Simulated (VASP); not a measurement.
Crystal: K.

```
K
1.0
     7.38674    0.00000    0.00000
    -3.69337    6.39711    0.00000
     0.00000    0.00000    4.52807
K
3
Direct
  0.00000 0.00000 0.00000
  0.33333 0.66667 0.50000
  0.66667 0.33333 0.50000
```

This isn't the form of K at room conditions, which is bcc.

| Quantity | Value |
| --- | --- |
| Program | VASP 6.6.1 |
| Task | relaxation of cell and atoms |
| Functional | r2SCAN |
| Potentials or basis | VASP PAW PBE potentials, release 64 (K_sv) |
| Cutoff | 550 eV |
| k mesh | 5 × 5 × 7 |
| Occupations | fermi-dirac, width 0.1 eV |
| Spin | no spin polarisation |

At the start: pressure 0.3 GPa; volume 71.32 Å³/atom.

**Question.** How do energy, volume and symmetry change on relaxing?

**Answer.** Over 6 steps the energy falls by 5.4 meV/atom and the volume is 76.48 Å³/atom (+7.2 %); space group P6/mmm (No. 191, to 0.1 Å) before and after.

The path:
```tsv
step	energy change (eV)	largest force (eV/Å)	pressure (GPa)	volume (Å³)
1	0.0000	0.0000	0.28	213.97
2	-0.0069	0.0000	0.20	217.84
3	-0.0160	0.0000	0.00	229.52
4	-0.0160	0.0000	-0.01	230.33
5	-0.0162	0.0000	-0.01	230.08
6	-0.0163	0.0000	0.00	229.43
```

Final structure:
```
CELL_PARAMETERS angstrom
7.64040 0.00000 0.00000
-3.82020 6.61678 0.00000
0.00000 0.00000 4.53833
ATOMIC_POSITIONS crystal
K 0.00000 0.00000 0.00000
K 0.33333 0.66667 0.50000
K 0.66667 0.33333 0.50000
```

Caveat: the PAW data sets were made with another functional, which shifts forces and pressure a little.

Run time: the r2SCAN cell relaxation behind this (3 atoms in its input) took 19 min (wall time) on one MPI rank of Intel Xeon 6975P-C (Granite Rapids). Launch command: `mpirun -np 1 vasp_std > vasp.out`. The host was shared with other jobs.
